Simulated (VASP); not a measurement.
A run of VASP 6.6.1 is set up as follows.

File INCAR:

```
SYSTEM = NaSr2Sn3
  ALGO = Normal
  EDIFF = 1E-6
  ENCUT = 500
  GGA = PE
  GGA_COMPAT = .FALSE.
  ISIF = 2
  ISMEAR = 0
  LASPH = .TRUE.
  LCHARG = .TRUE.
  LELF = .TRUE.
  LREAL = .FALSE.
  LVHAR = .TRUE.
  LWAVE = .FALSE.
  NBANDS = 44
  NELM = 120
  PREC = Accurate
  SIGMA = 0.1
```

File KPOINTS:

```
k-points
0
G
  3 3 3
  0 0 0
```

The input POSCAR:

```
NaSr2Sn3
1.0
    3.1760529600      1.8336950300      5.3127708400
   -3.1760529600      1.8336950300      5.3127708400
    0.0000000000     -3.6673900600      5.3127708400
Na Sr Sn
1 2 3
Direct
    0.5000000000      0.5000000000      0.5000000000
    0.1245568100      0.1245568100      0.1245568100
    0.8754431900      0.8754431900      0.8754431900
    0.5000000000      0.5000000000      0.0000000000
    0.5000000000      0.0000000000      0.5000000000
    0.0000000000      0.5000000000      0.5000000000
```

Potentials or basis: VASP PAW PBE potentials, release 64 (Na_pv, Sr_sv, Sn_d).

Run with:

```console
$ cat potpaw_PBE.64/Na_pv/POTCAR potpaw_PBE.64/Sr_sv/POTCAR potpaw_PBE.64/Sn_d/POTCAR > POTCAR
$ mpirun -np 1 vasp_std > vasp.out
```

**Question.** Predict the band gap on the k mesh.

**Answer.** Zero (an odd number of electrons rules out a gap without spin polarisation).

**Question.** What does it give for the pressure?

**Answer.** 0.5 GPa.

**Question.** Predict the largest force.

**Answer.** 0.322 eV/Å.

Forces in eV/Å, atoms in the order of the input:
```
Na   0.000  0.000  0.000
Sr   0.000  0.000 -0.322
Sr   0.000  0.000  0.322
Sn   0.000  0.000  0.000
Sn   0.000  0.000  0.000
Sn   0.000  0.000  0.000
```

Caveat: the k points lie up to 0.40 Å⁻¹ apart, too coarse for converged energies and pressures of a metal; spin-orbit coupling is left out, which moves the levels of the heavy elements.

The PBE single point behind this (6 atoms in its input) needed 74 s (wall time) on one MPI rank of AMD EPYC 7R43 (Zen 3). The host was shared with other jobs.
